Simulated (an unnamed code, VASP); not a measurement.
Mo3Pb in VASP and in the unnamed code

The input INCAR:

```
SYSTEM = Mo3Pb
ALGO = Fast ; EDIFF = 1E-6
EDIFFG = -0.01 ; ENCUT = 600
GGA = PE ; IBRION = 2
ISIF = 3 ; ISMEAR = 0
LASPH = .True. ; LCHARG = .False.
LREAL = .False. ; LWAVE = .False.
NELM = 80 ; NSW = 100
PREC = Accurate ; SIGMA = 0.1
```

The input KPOINTS:

```
k-points
0
Gamma
  12 12 12
  0 0 0
```

The input POSCAR:

```
Mo3Pb
1.0
    4.1128002068      0.0000000000      0.0000000000
    0.0000000000      4.1128002068      0.0000000000
    0.0000000000      0.0000000000      4.1128002068
Mo Pb
3 1
Direct
    0.0000000000      0.5000000000      0.5000000000
    0.5000000000      0.0000000000      0.5000000000
    0.5000000000      0.5000000000      0.0000000000
    0.0000000000      0.0000000000      0.0000000000
```

Input for the unnamed code:

```yaml
crystal:
  lattice:
    - [4.1128002068, 0.0, 0.0]
    - [0.0, 4.1128002068, 0.0]
    - [0.0, 0.0, 4.1128002068]
  atoms:
    - { symbol: Mo, position: [0.0, 0.5, 0.5] }
    - { symbol: Mo, position: [0.5, 0.0, 0.5] }
    - { symbol: Mo, position: [0.5, 0.5, 0.0] }
    - { symbol: Pb, position: [0.0, 0.0, 0.0] }
basis:
  ecutwfc: 420
kpoints:
  mp_grid: { grid: [12, 12, 12] }
hamiltonian:
  xc: pbe
scf:
  occupations: { method: gaussian, width: 0.1 }
output:
  forces: true
  stress: true
  eigenvalues: true
relax:
  adjacent_minimum: "off"
  f_tol: 0.01
  max_steps: 80
  cell: { stress_tol: 0.05 }
```

Alike in both runs: task relaxation of cell and atoms; functional PBE; k mesh 12 × 12 × 12; occupations gaussian, width 0.1 eV; no spin polarisation.

```csv
,VASP,unnamed code
version,VASP 6.6.1,unnamed code
potentials or method,"VASP PAW PBE potentials, release 64 (Mo_sv, Pb_d)","scalar-relativistic, plane waves, PAW"
plane-wave cutoff (eV),600,420
valence electrons in the cell,56,56
```

|  | VASP | unnamed code | unnamed code less VASP |
| --- | --- | --- | --- |
| gap on the k mesh at the Fermi level, each at its own relaxed structure (eV) | none | none | - |
| relaxed volume (Å³/atom) | 17.48 | 17.46 | -0.019 |
| relaxed length of the cell vector where the two differ most in proportion (Å) | 4.120 | 4.118 | -0.0015 |

A gap of «none» marks a metal or a gap that the smearing closes.

Neither program's run includes spin-orbit coupling.

Cost of the runs:

|  | VASP | unnamed code |
| --- | --- | --- |
| wall time | not given | 22 s |
| run on | 1 core | 1 thread |
| processor | Intel Xeon 6975P-C (Granite Rapids) | Intel Xeon 6975P-C (Granite Rapids) |
| launch command | `mpirun -np 1 vasp_std > vasp.out` | `dft run input.yaml --threads 1 --pin off --max-ram 2560MiB --backend cpu --events-out ev --progress --plain --runs-dir out` |

Each time is that of a single run on a shared host, so it is rough. The unnamed code's time covers its whole relaxation, of 4 steps. The unnamed code was a development build. These times show the scale of the cost.
